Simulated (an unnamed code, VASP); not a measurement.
# Zn2Co: VASP beside the unnamed code

```xyz
3
Lattice="0.0000 2.6536 2.6536 2.6536 0.0000 2.6536 2.6536 2.6536 0.0000" Properties=species:S:1:pos:R:3 pbc="T T T"
Zn    1.3268    1.3268    1.3268
Zn    3.9805    3.9805    3.9805
Co    0.0000    0.0000    0.0000
```

Alike in both runs: task relaxation of cell and atoms; functional r2SCAN; k mesh 6 × 6 × 6; occupations gaussian, width 0.1 eV; no spin polarisation.

|  | VASP | unnamed code |
| --- | --- | --- |
| version | VASP 6.6.1 | unnamed code |
| potentials or method | VASP PAW PBE potentials, release 64 (Zn, Co) | scalar-relativistic, plane waves, PAW |
| plane-wave cutoff (eV) | 600 | 500 |
| valence electrons in the cell | 33 | 41 |

```tsv
	VASP	unnamed code	unnamed code less VASP
gap on the k mesh at the Fermi level, each at its own relaxed structure (eV)	none	none	-
relaxed volume (Å³/atom)	14.45	14.38	-0.074
relaxed length of the cell vector where the two differ most in proportion (Å)	3.943	3.937	-0.0068
```

VASP's potentials were made for PBE, not for r2SCAN. A gap of «none» marks a metal or a gap that the smearing closes. VASP's potentials hold 33 valence electrons a cell and the unnamed code's 41, so a difference there can come from the potentials and not from the codes.

Noted on VASP's run: the volume moved by over 15 %.

Cost of the runs:

- unnamed code: 21 s of wall time on 1 thread of an Arm Neoverse V1, started by `dft run input.yaml --threads 1 --pin off --max-ram 2560MiB --backend cpu --events-out ev --progress --plain --runs-dir out`.

Each time is that of a single run on a shared host, so it is rough. The unnamed code's time covers its whole relaxation, of 5 steps. The unnamed code was a development build.
